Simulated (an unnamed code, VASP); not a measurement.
## B2SbAs: VASP beside the unnamed code

```
CELL_PARAMETERS angstrom
3.63390 0.00000 0.00000
0.00000 3.63390 0.00000
0.00000 0.00000 5.15590
ATOMIC_POSITIONS crystal
As 0.00000 0.00000 0.00000
B 0.00000 0.50000 0.76996
B 0.50000 0.00000 0.23004
Sb 0.50000 0.50000 0.50000
```

Alike in both runs: task single point; functional PBE; k mesh 6 × 6 × 4; no spin polarisation.

|  | VASP | unnamed code |
| --- | --- | --- |
| version | VASP 6.6.1 | unnamed code |
| potentials or method | VASP PAW PBE potentials, release 64 (As_d, B, Sb_d_GW) | plane waves, PAW |
| plane-wave cutoff (eV) | 560 | 420 |
| occupations | gaussian, width 0.01 eV | fixed |
| valence electrons in the cell | 36 | 36 |

VASP gave:

- gap on the k mesh at the Fermi level (eV): 0.89
- pressure (GPa): -5.8
- rms of the force components (eV/Å): 0.035

Question: Which values does the unnamed code return?

Answer: gap on the k mesh at the Fermi level (eV): 0.89; pressure (GPa): -5.7; rms of the force components (eV/Å): 0.039.

Neither program's run includes spin-orbit coupling.

How long it took:

- unnamed code: 3.2 s of wall time on 2 threads of an Arm Neoverse V1, started by `dft run input.yaml --threads 2 --pin off --max-ram 2764MiB --backend cpu --events-out ev --progress --plain --runs-dir out`.

Each time is that of a single run on a shared host, so it is rough. A time includes anything else that the run computed. The unnamed code was a development build.
